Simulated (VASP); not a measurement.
# Ti2C (R-3m) in VASP: single point with LDA

Aim: the single point of Ti2C with LDA.

Program: VASP 6.6.1. These are calculated values, not measurements. Logs are shortened: lines on timing, memory, paths and dates and some standing lists are left out, and cuts for length are marked.

## 1. The cell of the first run

Symmetry: R-3m, No. 166, trigonal system. Conventional cell: a = 3.028 Å, b = 3.028 Å, c = 14.197 Å, α = 90.00°, β = 90.00°, γ = 120.00°. Ti (site symmetry 3m) has 3 C at 2.08 Å and 3 Ti at 2.86 Å within 2.9 Å. C (site symmetry -3m) has 6 Ti at 2.08 Å within 2.8 Å.

## 2. Single point, LDA

INCAR reads:

```
SYSTEM = Ti2C
PREC     = Accurate       ! precision mode
ENCUT    = 520            ! plane-wave cutoff, eV
EDIFF    = 1E-6           ! SCF threshold, eV
ISMEAR   = -1             ! smearing method
SIGMA    = 0.15           ! smearing width, eV
LREAL    = .False.        ! projectors in reciprocal space
LASPH    = .True.         ! aspherical terms in the spheres
NELM     = 100            ! most SCF steps
ALGO     = Normal         ! electronic algorithm
ISIF     = 2              ! what is computed and relaxed
LWAVE    = .False.        ! write WAVECAR
LCHARG   = .False.        ! write CHGCAR
NBANDS   = 21             ! bands
```

KPOINTS reads:

```
Automatic mesh
0
Gamma
  18 18 18
  0 0 0
```

POSCAR reads:

```
Ti2C
1.0
    1.5138770307      0.8740373112      4.7323135356
   -1.5138770307      0.8740373112      4.7323135356
    0.0000000000     -1.7480746224      4.7323135356
Ti C
2 1
Direct
    0.2461770305      0.2461770305      0.2461770305
    0.7538229695      0.7538229695      0.7538229695
    0.5000000000      0.5000000000      0.5000000000
```

Potentials or basis: VASP PAW LDA potentials, release 64 (Ti_sv, C).

Command:

```bash
cat potpaw_LDA.64/Ti_sv/POTCAR potpaw_LDA.64/C/POTCAR > POTCAR
mpirun -np 1 vasp_std > vasp.out
```

OUTCAR:

```text
SYSTEM = Ti2C
   PREC = Accurate
   ENCUT = 520
   EDIFF = 1E-6
   ISMEAR = -1
   LREAL = .False.
   LASPH = .True.
   NELM = 100
   ISIF = 2

 ion  position               nearest neighbor table
   1  0.246  0.246  0.246-   3 2.08   3 2.08   3 2.08   2 2.86   2 2.86   2 2.86
   2  0.754  0.754  0.754-   3 2.08   3 2.08   3 2.08   1 2.86   1 2.86   1 2.86
   3  0.500  0.500  0.500-   1 2.08   1 2.08   2 2.08   2 2.08   1 2.08   2 2.08

  LATTYP: Found a trigonal (rhomboedric) cell.
 ALAT       =     5.0448544364
 COS(alpha) =     0.8198999159

  Lattice vectors:

 A1 = (   1.5138770307,   0.8740373112,   4.7323135356)
 A2 = (  -1.5138770307,   0.8740373112,   4.7323135356)
 A3 = (   0.0000000000,  -1.7480746224,   4.7323135356)

Analysis of symmetry for initial positions (statically):
=====================================================================
 Subroutine PRICEL returns:
 Original cell was already a primitive cell.

 Routine SETGRP: Setting up the symmetry group for a
 trigonal (rhombohedral) supercell.

 Subroutine GETGRP returns: Found 12 space group operations
 (whereof 12 operations were pure point group operations)
 out of a pool of 12 trial point group operations.

The static configuration has the point symmetry D_3d.

Analysis of symmetry for dynamics (positions and initial velocities):
=====================================================================
 Subroutine PRICEL returns:
 Original cell was already a primitive cell.

 Routine SETGRP: Setting up the symmetry group for a
 trigonal (rhombohedral) supercell.

 Subroutine GETGRP returns: Found 12 space group operations
 (whereof 12 operations were pure point group operations)
 out of a pool of 12 trial point group operations.

The dynamic configuration has the point symmetry D_3d.

 Subroutine INISYM returns: Found 12 space group operations
 (whereof 12 operations are pure point group operations),
 and found     1 'primitive' translations

----------------------------------------------------------------------------------------

                                     Primitive cell

  volume of cell :      37.5704

  direct lattice vectors                    reciprocal lattice vectors
     1.513877031  0.874037311  4.732313536     0.330277816  0.190685986  0.070437711
    -1.513877031  0.874037311  4.732313536    -0.330277816  0.190685986  0.070437711
     0.000000000 -1.748074622  4.732313536     0.000000000 -0.381371972  0.070437711
[... 78 lines left out ...]
   ISTART =      0    job   : 0-new  1-cont  2-samecut
   ICHARG =      2    charge: 1-file 2-atom 10-const
   ISPIN  =      1    spin polarized calculation?
   LNONCOLLINEAR =      F non collinear calculations
   LSORBIT =      F    spin-orbit coupling
   LASPH  =      T    aspherical Exc in radial PAW
   ENCUT  =  520.0 eV  38.22 Ry    6.18 a.u.   9.38  9.38  9.38*2*pi/ulx,y,z
   NELM   =    100;   NELMIN=  2; NELMDL= -5     # of ELM steps
   EDIFF  = 0.1E-05   stopping-criterion for ELM
   LREAL  =      F    real-space projection
   EDIFFG = 0.1E-04   stopping-criterion for IOM
   NSW    =      0    number of steps for IOM
   IBRION =     -1    ionic relax: 0-MD 1-quasi-New 2-CG
   NFREE  =      0    steps in history (QN), initial steepest desc. (CG)
   ISIF   =      2    stress and relaxation
   ISYM   =      2    0-nonsym 1-usesym 2-fastsym
   POTIM  = 0.5000    time-step for ionic-motion
   TEBEG  =    0.0;   TEEND  =   0.0 temperature during run
   PSTRESS=    0.0 pullay stress
   NELECT =      28.0000    total number of electrons
   NUPDOWN=      -1.0000    fix difference up-down
   EMIN   =  10.00;   EMAX   =-10.00  energy-range for DOS
   EFERMI =   0.00;   METHOD = LEGACY
   ISMEAR =    -1;   SIGMA  =   0.15  broadening in eV -4-tet -1-fermi 0-gaus
   EFERMI_NEDOS =   21; number of points for ismear=-14 and -15
   IALGO  =     38    algorithm
   IMIX   =      4    mixing-type and parameters
     AMIX     =   0.40;   BMIX     =  1.00
     AMIX_MAG =   1.60;   BMIX_MAG =  1.00
  volume/ion in A,a.u.               =      12.52        84.51
  Fermi-wavevector in a.u.,A,eV,Ry     =   1.484268  2.804860 29.974345  2.203052
  Thomas-Fermi vector in A             =   2.597826
   LORBIT       =      0    0 simple, 1 ext, 2 COOP (PROOUT), +10 PAW based schemes
   GGA     = CA    functional components
   LHFCALC =     F    Hartree Fock is set to
   AEXX    =    0.0000 exact exchange contribution
   IVDW    =     0    specifies the selected vdW correction
   LEPSILON=     F    determine dielectric tensor
   LRPA    =     F    only Hartree local field effects (RPA)
 non-spin polarized calculation
  energy-cutoff  :      520.00
  volume of cell :       37.57
 maximum number of plane-waves:      1037
 NGX is ok and might be reduce to    40

 number of electron      27.9999999 magnetization

 Free energy of the ion-electron system (eV)
  ---------------------------------------------------
  ext. energy  EPLUGINS =         0.00000000
  ---------------------------------------------------
  free energy    TOTEN  =       -29.40478706 eV

  energy without entropy =      -29.26926106  energy(sigma->0) =      -29.33702406

 E-fermi :   8.6637     XC(G=0): -12.3607

 val. band max:        8.6624137979   @ k =  -0.3889   0.5000   0.2778
 cond. band min:       8.6637552920   @ k =  -0.3333   0.3889   0.2222
 fundamental gap:      0.0013414941
 Fermi energy:         8.6637351126

 k-point     1 :       0.0000    0.0000    0.0000
  band No.  band energies     occupation
      1     -47.2186      2.00000
      2     -47.0893      2.00000
      3     -24.2374      2.00000
      4     -23.6316      2.00000
      5     -23.6316      2.00000
      6     -23.5542      2.00000
[... 565 lines left out ...]
     20      12.3174      0.00000
     21      13.8951      0.00000

 [... further k-points ...]
[... 5 lines left out ...]
  --------------------------------------------------------------------------------------
  -------------------------------------------------------------------------------------
  Total        0.1182062      0.1182062      0.1021093      0.0000000      0.0000000      0.0000000
  in kB        5.0408715      5.0408715      4.3544209      0.0000000      0.0000000      0.0000000
  external PRESSURE =       4.8120546 kB  Pullay stress =       0.0000000 kB

 VOLUME and BASIS-vectors are now :
 -----------------------------------------------------------------------------
  energy-cutoff  :      520.00
  volume of cell :       37.57
      direct lattice vectors                 reciprocal lattice vectors
     1.513877031  0.874037311  4.732313536     0.330277816  0.190685986  0.070437711
    -1.513877031  0.874037311  4.732313536    -0.330277816  0.190685986  0.070437711
     0.000000000 -1.748074622  4.732313536     0.000000000 -0.381371972  0.070437711

 POSITION                                       TOTAL-FORCE (eV/Angst)
 -----------------------------------------------------------------------------------
      0.00000      0.00000      3.49496         0.000000     -0.000000      0.051852
      0.00000      0.00000     10.70198         0.000000      0.000000     -0.051852
      0.00000      0.00000      7.09847         0.000000     -0.000000     -0.000000
 -----------------------------------------------------------------------------------
    total drift:                                0.000000     -0.000000      0.000000

  FREE ENERGIE OF THE ION-ELECTRON SYSTEM (eV)
  ---------------------------------------------------
  free  energy   TOTEN  =       -29.4047870617 eV

  energy  without entropy=      -29.2692610557  energy(sigma->0) =      -29.33702406
```

OSZICAR:

```text
N       E                     dE             d eps       ncg     rms          rms(c)
DAV:   1     0.311284294418E+03    0.31128E+03   -0.14756E+04 24464   0.165E+03
DAV:   2     0.188880102346E+01   -0.30940E+03   -0.30001E+03 25033   0.468E+02
DAV:   3    -0.348041215056E+02   -0.36693E+02   -0.36174E+02 40335   0.139E+02
DAV:   4    -0.371222110705E+02   -0.23181E+01   -0.23120E+01 31186   0.337E+01
DAV:   5    -0.372417738630E+02   -0.11956E+00   -0.11954E+00 34353   0.626E+00    0.213E+01
DAV:   6    -0.297485129890E+02    0.74933E+01   -0.59120E+01 31910   0.604E+01    0.599E+00
DAV:   7    -0.294209867478E+02    0.32753E+00   -0.36764E+00 36646   0.173E+01    0.399E+00
DAV:   8    -0.294025474615E+02    0.18439E-01   -0.29968E-01 27399   0.413E+00    0.613E-01
DAV:   9    -0.294027221568E+02   -0.17470E-03   -0.34354E-02 37749   0.145E+00    0.581E-01
DAV:  10    -0.294048298120E+02   -0.21077E-02   -0.60045E-03 26955   0.827E-01    0.620E-02
DAV:  11    -0.294047807071E+02    0.49105E-04   -0.76669E-04 37647   0.218E-01    0.586E-02
DAV:  12    -0.294047912635E+02   -0.10556E-04   -0.88487E-05 32316   0.914E-02    0.100E-02
DAV:  13    -0.294047872461E+02    0.40174E-05   -0.69437E-06 32904   0.272E-02    0.685E-03
DAV:  14    -0.294047870617E+02    0.18436E-06   -0.22854E-06 20843   0.153E-02
   1 F= -.29404787E+02 E0= -.29337024E+02  d E =-.135526E+00
```

stdout:

```text
POSCAR found type information on POSCAR TiC
 POSCAR found :  2 types and       3 ions
 scaLAPACK will be used
 LDA part: xc-table for (Slater(with rela. corr.)+CA(PZ))
 , standard interpolation
 POSCAR, INCAR and KPOINTS ok, starting setup
 FFT: planning ... GRIDC
 FFT: planning ... GRID_SOFT
 FFT: planning ... GRID
 WAVECAR not read
 entering main loop
```

Wall time 9.2 min (1 thread of Intel Xeon 8481C, shared host); peak memory 0.52 GiB.

Results:

```yaml
Free_energy: -29.4048 eV
Pressure: 0.5 GPa
Largest_force: 0.052 eV/Å
Band_gap_on_the_k_mesh: zero (bands 14 and 15 overlap by 1.05 eV)
```

Forces on the atoms (eV/Å):
```
Ti   0.000  0.000  0.052
Ti   0.000  0.000 -0.052
C    0.000  0.000  0.000
```
